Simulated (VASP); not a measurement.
# Al2Pt (P6/mmm) in VASP: further runs, part 2 of 2

VASP 6.6.1. Earlier steps stand in the parts before.

## Step 4: Single point, PBE

This run uses another cell than the first one, of 28.93 Å³/atom.

Input file INCAR:

```
PREC = Accurate
ENCUT = 500
EDIFF = 1E-6
ISMEAR = 0
SIGMA = 0.2
LREAL = F
LASPH = T
NELM = 120
ALGO = Normal
ISIF = 2
LWAVE = F
LCHARG = F
GGA = PE
NBANDS = 25
GGA_COMPAT = F
```

Input file KPOINTS:

```
Automatic mesh
0
Gamma
  4 4 3
```

Input file POSCAR:

```
Al2Pt
1.0
    5.3437825600     -0.0000000035      0.0000000000
   -2.6718912770      4.6278514511      0.0000000000
    0.0000000000      0.0000000000      7.0185558398
Al Pt
4 2
Direct
    0.0000000000      0.0000000000      0.0000000000
    0.5000000000      0.0000000000      0.0000000000
    0.0000000000      0.5000000000      0.0000000000
    0.5000000000      0.5000000000      0.0000000000
    0.0000000000      0.0000000000      0.6817209366
    0.0000000000      0.0000000000      0.3182790634
```

Potentials or basis: VASP PAW PBE potentials, release 64 (Al, Pt).

The run is started by

```sh
cat potpaw_PBE.64/Al/POTCAR potpaw_PBE.64/Pt/POTCAR > POTCAR
mpirun -np 1 vasp_std > vasp.out
```

OUTCAR:

```text
PREC = Accurate
   ENCUT = 500
   EDIFF = 1E-6
   ISMEAR = 0
   LREAL = F
   LASPH = T
   NELM = 120
   ISIF = 2
   GGA = PE

 ion  position               nearest neighbor table
   1  0.000  0.000  0.000-   5 2.23   6 2.23   2 2.67   2 2.67   4 2.67   4 2.67   3 2.67   3 2.67

   2  0.500  0.000  0.000-   1 2.67   1 2.67   3 2.67   3 2.67   4 2.67   4 2.67
   3  0.000  0.500  0.000-   4 2.67   4 2.67   2 2.67   2 2.67   1 2.67   1 2.67
   4  0.500  0.500  0.000-   3 2.67   3 2.67   1 2.67   1 2.67   2 2.67   2 2.67
   5  0.000  0.000  0.682-   1 2.23   6 2.55
   6  0.000  0.000  0.318-   1 2.23   5 2.55

  LATTYP: Found a hexagonal cell.
 ALAT       =     5.3437825600
 C/A-ratio  =     1.3134059556

  Lattice vectors:

 A1 = (   5.3437825600,  -0.0000000035,   0.0000000000)
 A2 = (  -2.6718912770,   4.6278514511,   0.0000000000)
 A3 = (   0.0000000000,   0.0000000000,   7.0185558398)

Analysis of symmetry for initial positions (statically):
=====================================================================
 Subroutine PRICEL returns:
 Original cell was already a primitive cell.

 Routine SETGRP: Setting up the symmetry group for a
 hexagonal supercell.

 Subroutine GETGRP returns: Found 24 space group operations
 (whereof 24 operations were pure point group operations)
 out of a pool of 24 trial point group operations.

The static configuration has the point symmetry D_6h.

Analysis of symmetry for dynamics (positions and initial velocities):
=====================================================================
 Subroutine PRICEL returns:
 Original cell was already a primitive cell.

 Routine SETGRP: Setting up the symmetry group for a
 hexagonal supercell.

 Subroutine GETGRP returns: Found 24 space group operations
 (whereof 24 operations were pure point group operations)
 out of a pool of 24 trial point group operations.

The dynamic configuration has the point symmetry D_6h.

 Subroutine INISYM returns: Found 24 space group operations
 (whereof 24 operations are pure point group operations),
 and found     1 'primitive' translations

----------------------------------------------------------------------------------------

                                     Primitive cell

  volume of cell :     173.5705

  direct lattice vectors                    reciprocal lattice vectors
     5.343782560 -0.000000003  0.000000000     0.187133363  0.108041497  0.000000000
    -2.671891277  4.627851451  0.000000000     0.000000000  0.216082995  0.000000000
     0.000000000  0.000000000  7.018555840     0.000000000  0.000000000  0.142479453

  length of vectors
     5.343782560  5.343782560  7.018555840     0.216082995  0.216082995  0.142479453

  position of ions in fractional coordinates (direct lattice)
     0.000000000  0.000000000  0.000000000
     0.500000000  1.000000000  0.000000000
     1.000000000  0.500000000  0.000000000
     0.500000000  0.500000000  0.000000000
     0.000000000  0.000000000  0.681720937
     0.000000000  0.000000000  0.318279063

  ion indices of the primitive-cell ions
   primitive index   ion index
                 1           1
                 2           2
[... 28 lines left out ...]

 Found      8 irreducible k-points:

 Following reciprocal coordinates:
            Coordinates               Weight
  0.000000  0.000000  0.000000      1.000000
  0.250000  0.000000  0.000000      6.000000
  0.500000  0.000000  0.000000      3.000000
  0.250000  0.250000  0.000000      6.000000
  0.000000  0.000000  0.333333      2.000000
  0.250000  0.000000  0.333333     12.000000
  0.500000  0.000000  0.333333      6.000000
  0.250000  0.250000  0.333333     12.000000
   k-points           NKPTS =      8   k-points in BZ     NKDIM =      8   number of bands    NBANDS=     25
   number of dos      NEDOS =    301   number of ions     NIONS =      6
   total plane-waves  NPLWV =  86400
   dimension x,y,z NGX =    40 NGY =   40 NGZ =   54
   dimension x,y,z NGXF=    80 NGYF=   80 NGZF=  108
   ions per type =               4   2
   NGX,Y,Z   is equivalent  to a cutoff of  12.44, 12.44, 12.79 a.u.
   NGXF,Y,Z  is equivalent  to a cutoff of  24.89, 24.89, 25.58 a.u.
 SYSTEM =  unknown system
   PREC   = accura    normal or accurate (medium, high low for compatibility)
   ISTART =      0    job   : 0-new  1-cont  2-samecut
   ICHARG =      2    charge: 1-file 2-atom 10-const
   ISPIN  =      1    spin polarized calculation?
   LNONCOLLINEAR =      F non collinear calculations
   LSORBIT =      F    spin-orbit coupling
   LASPH  =      T    aspherical Exc in radial PAW
   ENCUT  =  500.0 eV  36.75 Ry    6.06 a.u.   9.74  9.74 12.80*2*pi/ulx,y,z
   NELM   =    120;   NELMIN=  2; NELMDL= -5     # of ELM steps
   EDIFF  = 0.1E-05   stopping-criterion for ELM
   LREAL  =      F    real-space projection
   EDIFFG = 0.1E-04   stopping-criterion for IOM
   NSW    =      0    number of steps for IOM
   IBRION =     -1    ionic relax: 0-MD 1-quasi-New 2-CG
   NFREE  =      0    steps in history (QN), initial steepest desc. (CG)
   ISIF   =      2    stress and relaxation
   ISYM   =      2    0-nonsym 1-usesym 2-fastsym
   POTIM  = 0.5000    time-step for ionic-motion
   TEBEG  =    0.0;   TEEND  =   0.0 temperature during run
   PSTRESS=    0.0 pullay stress
   NELECT =      32.0000    total number of electrons
   NUPDOWN=      -1.0000    fix difference up-down
   EMIN   =  10.00;   EMAX   =-10.00  energy-range for DOS
   EFERMI =   0.00;   METHOD = LEGACY
   ISMEAR =     0;   SIGMA  =   0.20  broadening in eV -4-tet -1-fermi 0-gaus
   EFERMI_NEDOS =   21; number of points for ismear=-14 and -15
   IALGO  =     38    algorithm
   IMIX   =      4    mixing-type and parameters
     AMIX     =   0.40;   BMIX     =  1.00
     AMIX_MAG =   1.60;   BMIX_MAG =  1.00
  volume/ion in A,a.u.               =      28.93       195.22
  Fermi-wavevector in a.u.,A,eV,Ry     =   0.931750  1.760753 11.812013  0.868158
  Thomas-Fermi vector in A             =   2.058276
   LORBIT       =      0    0 simple, 1 ext, 2 COOP (PROOUT), +10 PAW based schemes
   GGA     = PE    functional components
   LHFCALC =     F    Hartree Fock is set to
   AEXX    =    0.0000 exact exchange contribution
   IVDW    =     0    specifies the selected vdW correction
   LEPSILON=     F    determine dielectric tensor
   LRPA    =     F    only Hartree local field effects (RPA)
 non-spin polarized calculation
 Gauss-broadening in eV      SIGMA  =   0.20
  energy-cutoff  :      500.00
  volume of cell :      173.57
 maximum number of plane-waves:      4410
 NGX is ok and might be reduce to    40

 number of electron      31.9999998 magnetization

 Free energy of the ion-electron system (eV)
  ---------------------------------------------------
  ext. energy  EPLUGINS =         0.00000000
  ---------------------------------------------------
  free energy    TOTEN  =       -22.49114824 eV

  energy without entropy =      -22.39810037  energy(sigma->0) =      -22.44462431

 E-fermi :   2.6078     XC(G=0):  -8.0077

 val. band max:        2.5165478016   @ k =   0.2500   0.2500   0.3333
 cond. band min:       2.6686313952   @ k =   0.2500   0.0000   0.3333
 fundamental gap:      0.1520835936
 Fermi energy:         2.6078260447

 k-point     1 :       0.0000    0.0000    0.0000
  band No.  band energies     occupation
      1      -6.7193      2.00000
      2      -2.3368      2.00000
      3      -1.4375      2.00000
      4      -1.4375      2.00000
      5      -0.7887      2.00000
      6      -0.2451      2.00000
[... 213 lines left out ...]
     24       7.2902      0.00000
     25       7.5348      0.00000

------------------------ aborting loop because EDIFF is reached ----------------------------------------

  FORCE on cell =-STRESS in cart. coord.  units (eV):
  Direction    XX          YY          ZZ          XY          YZ          ZX
  --------------------------------------------------------------------------------------
  -------------------------------------------------------------------------------------
  Total       -0.0087668     -0.0087668      0.0713870      0.0000000     -0.0000000      0.0000000
  in kB       -0.0809240     -0.0809240      0.6589520      0.0000000     -0.0000000      0.0000000
  external PRESSURE =       0.1657013 kB  Pullay stress =       0.0000000 kB

 VOLUME and BASIS-vectors are now :
 -----------------------------------------------------------------------------
  energy-cutoff  :      500.00
  volume of cell :      173.57
      direct lattice vectors                 reciprocal lattice vectors
     5.343782560 -0.000000003  0.000000000     0.187133363  0.108041497  0.000000000
    -2.671891277  4.627851451  0.000000000     0.000000000  0.216082995  0.000000000
     0.000000000  0.000000000  7.018555840     0.000000000  0.000000000  0.142479453

 POSITION                                       TOTAL-FORCE (eV/Angst)
 -----------------------------------------------------------------------------------
      0.00000      0.00000      0.00000         0.000000      0.000000      0.000000
      2.67189     -0.00000      0.00000         0.000000      0.000000      0.000000
     -1.33595      2.31393      0.00000         0.000000      0.000000      0.000000
      1.33595      2.31393      0.00000         0.000000      0.000000      0.000000
      0.00000      0.00000      4.78470         0.000000      0.000000     -0.000784
      0.00000      0.00000      2.23386        -0.000000     -0.000000      0.000784
 -----------------------------------------------------------------------------------
    total drift:                                0.000000     -0.000000      0.000000

  FREE ENERGIE OF THE ION-ELECTRON SYSTEM (eV)
  ---------------------------------------------------
  free  energy   TOTEN  =       -22.4911482426 eV

  energy  without entropy=      -22.3981003685  energy(sigma->0) =      -22.44462431
```

OSZICAR:

```text
N       E                     dE             d eps       ncg     rms          rms(c)
DAV:   1     0.107980231686E+03    0.10798E+03   -0.11710E+04   400   0.989E+02
DAV:   2    -0.168656459481E+02   -0.12485E+03   -0.10847E+03   501   0.169E+02
DAV:   3    -0.235765225836E+02   -0.67109E+01   -0.62793E+01   482   0.355E+01
DAV:   4    -0.237349290258E+02   -0.15841E+00   -0.15803E+00   504   0.633E+00
DAV:   5    -0.237402536682E+02   -0.53246E-02   -0.53233E-02   581   0.108E+00    0.830E+00
DAV:   6    -0.231157443094E+02    0.62451E+00   -0.62150E+00   443   0.145E+01    0.578E+00
DAV:   7    -0.225515175623E+02    0.56423E+00   -0.15044E+00   424   0.889E+00    0.265E+00
DAV:   8    -0.224953912879E+02    0.56126E-01   -0.12387E-01   506   0.190E+00    0.864E-01
DAV:   9    -0.224906694140E+02    0.47219E-02   -0.26633E-02   463   0.106E+00    0.363E-01
DAV:  10    -0.224904075258E+02    0.26189E-03   -0.35044E-03   499   0.414E-01    0.236E-01
DAV:  11    -0.224910830184E+02   -0.67549E-03   -0.11276E-03   424   0.170E-01    0.310E-02
DAV:  12    -0.224910982528E+02   -0.15234E-04   -0.81400E-05   478   0.470E-02    0.132E-02
DAV:  13    -0.224911430809E+02   -0.44828E-04   -0.56609E-05   423   0.358E-02    0.655E-03
DAV:  14    -0.224911473243E+02   -0.42434E-05   -0.46005E-06   467   0.904E-03    0.216E-03
DAV:  15    -0.224911482426E+02   -0.91832E-06   -0.18291E-06   390   0.582E-03
   1 F= -.22491148E+02 E0= -.22444624E+02  d E =-.930479E-01
```

It took 17 s on 1 thread of AMD EPYC 9R45 (Zen 5), shared host; peak memory 0.25 GiB.

What came out:

- Free energy: -22.4911 eV
- Pressure: 0.0 GPa
- Band gap on the k mesh: zero (bands 16 and 17 overlap by 0.70 eV)

Levels at points of the mesh, in eV from the Fermi level:
```tsv
k point	band 14	band 15	band 16	band 17	band 18	band 19
(0.00, 0.00, 0.00)	-1.46	-1.23	-1.23	-0.64	-0.64	-0.62
(0.50, 0.00, 0.00)	-1.09	-1.05	-0.87	0.50	1.81	2.10
```

Caveat: spin-orbit coupling is left out, which moves the levels of the heavy elements.

## Step 5: The runs side by side

| task | cell | gap on the mesh (eV) | pressure (GPa) | largest force (eV/Å) |
| --- | --- | --- | --- | --- |
| relaxation of cell and atoms | relaxed from a = 4.360, b = 4.360, c = 6.806 Å, angles 90.0, 90.0, 120.0°, 6 atoms, atomic positions A | none | -0.1 | 0.06 |
| single point | a = 5.348, b = 5.348, c = 7.017 Å, angles 90.0, 90.0, 120.0°, 6 atoms, atomic positions B | none | 0.0 | 0.01 |
| single point | a = 5.344, b = 5.344, c = 7.019 Å, angles 90.0, 90.0, 120.0°, 6 atoms, atomic positions B | none | 0.0 | - |

Alike in all rows: level PBE; potentials or basis VASP PAW PBE potentials, release 64 (Al, Pt); no spin polarisation; k mesh 4 × 4 × 3; cutoff (eV) 500; smearing gaussian 0.2 eV.

Caveats: some runs use coarse meshes; spin-orbit coupling is left out, which moves the levels of the heavy elements; the volume moved by over 15 % at a fixed basis, so the end points are rough (at least some runs); the relaxation stopped at a loose force limit of 0.08 eV/Å, so its end isn't a converged minimum (at least some runs).

Total energies depend on the potentials used, so only differences within one code and one set of settings carry meaning.

The gap in the log of VASP goes by the Fermi energy; the results here count the filled bands.